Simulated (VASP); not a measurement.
**Cu: single point with r2SCAN**

The system is Cu.

```
CELL_PARAMETERS angstrom
11.57025 0.00000 0.00000
0.00000 2.23821 0.00000
-4.59562 0.00000 21.74339
ATOMIC_POSITIONS crystal
Cu 0.50000 0.50000 0.50000
```

* Program: VASP 6.6.1
* Task: single point
* Functional: r2SCAN
* Potentials or basis: VASP PAW PBE potentials, release 64 (Cu)
* Cutoff: 520 eV
* k mesh: 3 × 15 × 2
* Occupations: fermi-dirac, width 0.1 eV
* Spin: no spin polarisation

* Pressure: 0.0 GPa
* Band gap on the k mesh: zero (an odd number of electrons rules out a gap without spin polarisation)

Stress tensor (GPa, compression positive):
```
0.00 0.00 0.00
0.00 0.10 0.00
0.00 0.00 0.00
```

Levels at points of the mesh, in eV from the Fermi level:
| k point | band 3 | band 4 | band 5 | band 6 | band 7 | band 8 | band 9 | band 10 |
| --- | --- | --- | --- | --- | --- | --- | --- | --- |
| (0.00, 0.00, 0.00) | -1.12 | -1.12 | -0.19 | -0.19 | 3.00 | 3.00 | 5.20 | 5.54 |
| (0.00, 0.00, 0.50) | -1.12 | -1.12 | -0.19 | -0.19 | 3.00 | 3.00 | 5.26 | 5.34 |

Wall time 17 min on 1 thread of Intel(R) Xeon(R) Platinum 8259CL CPU @ 2.50GHz (Skylake/Cascade Lake), with other jobs on the host, peak memory 0.76 GiB.

Caveat: the PAW data sets were made with another functional, which shifts forces and pressure a little.
